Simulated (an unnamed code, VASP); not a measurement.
# C in VASP and in the unnamed code

```
CELL_PARAMETERS angstrom
2.48962 0.00000 0.00000
-1.24481 2.15608 0.00000
0.00000 0.00000 8.21427
ATOMIC_POSITIONS crystal
C 0.00000 0.00000 0.09294
C 0.00000 0.00000 0.59294
C 0.00000 0.00000 0.40706
C 0.00000 0.00000 0.90706
C 0.33333 0.66667 0.15554
C 0.66667 0.33333 0.65554
C 0.33333 0.66667 0.34446
C 0.66667 0.33333 0.84446
```

Alike in both runs: task single point; functional LDA; k mesh 12 × 12 × 4; occupations gaussian, width 0.05 eV; no spin polarisation.

|  | VASP | unnamed code |
| --- | --- | --- |
| version | VASP 6.6.1 | unnamed code |
| potentials or method | VASP PAW LDA potentials, release 64 (C_h) | scalar-relativistic, plane waves, PAW |
| plane-wave cutoff (eV) | 1300 | 520 |
| valence electrons in the cell | 32 | 32 |

```csv
,VASP,unnamed code,unnamed code less VASP
gap on the k mesh at the Fermi level (eV),4.59,4.60,+0.010
least direct gap on the mesh (eV),5.32,5.32,+0.001
pressure (GPa),1.0,0.0,-1.02
```

The unnamed code warns that its potentials were made for another functional, while VASP's fit it. LDA's correlation is that of Perdew and Zunger in VASP and of Perdew and Wang (1992) in the unnamed code.

Time and hardware:

|  | VASP | unnamed code |
| --- | --- | --- |
| wall time | not given | 6.4 s |
| run on | 1 core | 2 threads |
| processor | Intel Xeon Platinum 8488C (Sapphire Rapids) | Arm Neoverse N1 |
| launch command | `mpirun -np 1 vasp_std > vasp.out` | `dft run input.yaml --threads 2 --pin off --max-ram 4096MiB --backend cpu --events-out ev --progress --plain --runs-dir out` |

Each run was timed once on a host shared with other jobs, which can slow it. A run may also have computed things that aren't shown. The unnamed code was a development build. These times show the scale of the cost.
